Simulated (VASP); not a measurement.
Runs of VASP 6.6.1 on Sn2Te3Se. The structure is that of space group P6/mmm (No. 191), or close to it. The cells are those of the table. The cell was generated, and may not be a known phase.

```csv
task,cell,k mesh,cutoff (eV),gap on the mesh (eV),pressure (GPa),relaxed volume (Å³/atom)
single point,"a = 10.542, b = 10.542, c = 2.862 Å, angles 90.0, 90.0, 120.0°, 6 atoms",3 × 3 × 6,520,none,0.0,-
single point,"a = 6.871, b = 6.871, c = 5.237 Å, angles 90.0, 90.0, 120.0°, 6 atoms",3 × 3 × 4,520,none,(a),-
relaxation of cell and atoms,"relaxed from a = 10.172, b = 10.172, c = 3.076 Å, angles 90.0, 90.0, 120.0°, 6 atoms",3 × 3 × 6,600,none,0.0,45.87
relaxation of cell and atoms,"relaxed from a = 6.871, b = 6.871, c = 5.237 Å, angles 90.0, 90.0, 120.0°, 6 atoms",3 × 3 × 4,600,none,-0.1,69.66
single point,"a = 10.172, b = 10.172, c = 3.076 Å, angles 90.0, 90.0, 120.0°, 6 atoms",3 × 3 × 4,520,none,0.0,-
```

Alike in all rows: level PBE; potentials or basis VASP PAW PBE potentials, release 64 (Sn_d, Te, Se); no spin polarisation; smearing gaussian 0.1 eV.

Q: Estimate the missing entries.

A: (a) 81.9.

Caveats: some runs use coarse meshes; spin-orbit coupling is left out, which moves the levels of the heavy elements; semilocal functionals underestimate gaps, and a narrow one can read as zero (at least some runs); the stress differs along the axes, from 0 to 123 GPa (at least some runs); the volume moved by over 15 % at a fixed basis, so the end points are rough (at least some runs).

A k mesh can miss the band edges, and the runs leave out spin-orbit coupling on Se, Sn, Te.

A gap of «none» marks levels without a gap at the run's occupations.

Wall times with 6 atoms in the input: PBE single point (3 runs), 3.3 to 4 min each; PBE cell relaxation (2 runs), 35 to 36 min each. They ran on one MPI rank of Intel Xeon 8259CL. Launch command: `mpirun -np 1 vasp_std > vasp.out`. Each time covers all that its run computed. The hosts were shared, so the times are rough.
